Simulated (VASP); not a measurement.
Wanted: the native input for a VASP 6.6.1 run.

- Task: single point
- Functional: PBE
- Potentials or basis: VASP PAW PBE potentials, release 64 (Rb_sv, H)
- Cutoff: 500 eV
- k mesh: 3 × 3 × 4
- Occupations: gaussian, width 0.1 eV
- Spin: no spin polarisation
- Dipole correction: no
- Further INCAR settings: ALGO = Normal; EDIFF = 1e-06; NBANDS = 18

The structure of Rb2H3 lies in POSCAR:

```
Rb2H3
1.0
    7.1596633132      0.0000000000      0.0000000000
   -3.5798316566      6.2004503117      0.0000000000
    0.0000000000      0.0000000000      4.0159915479
Rb H
2 3
Direct
    0.3333333333      0.6666666667      0.5000000000
    0.6666666667      0.3333333333      0.5000000000
    0.5000000000      0.0000000000      0.0000000000
    0.0000000000      0.5000000000      0.0000000000
    0.5000000000      0.5000000000      0.0000000000
```

The cell was generated, and may not be a known phase.

These files were run (other wordings do the same):

INCAR

```
PREC = Accurate
ENCUT = 500
EDIFF = 1E-6
ISMEAR = 0
SIGMA = 0.1
LREAL = False
LASPH = True
NELM = 120
ALGO = Normal
ISIF = 2
LWAVE = False
LCHARG = False
GGA = PE
NBANDS = 18
GGA_COMPAT = False
```

KPOINTS

```
regular mesh
0
Gamma
  3 3 4
```

Potentials or basis: VASP PAW PBE potentials, release 64 (Rb_sv, H).

Command:

```bash
$ cat potpaw_PBE.64/Rb_sv/POTCAR potpaw_PBE.64/H/POTCAR > POTCAR
$ mpirun -np 1 vasp_std > vasp.out
```

Results of the run:

```
Pressure               : 0.0 GPa
Band gap on the k mesh : zero (an odd number of electrons rules out a gap without spin polarisation)
```

Caveat: the k points lie up to 0.39 Å⁻¹ apart, too coarse for converged energies and pressures of a metal; an odd number of electrons without spin polarisation forces a metal; a magnetic or distorted state may lie lower.

Wall time 38 s on 1 thread of Intel Xeon 8481C (shared host), peak memory 0.28 GiB.
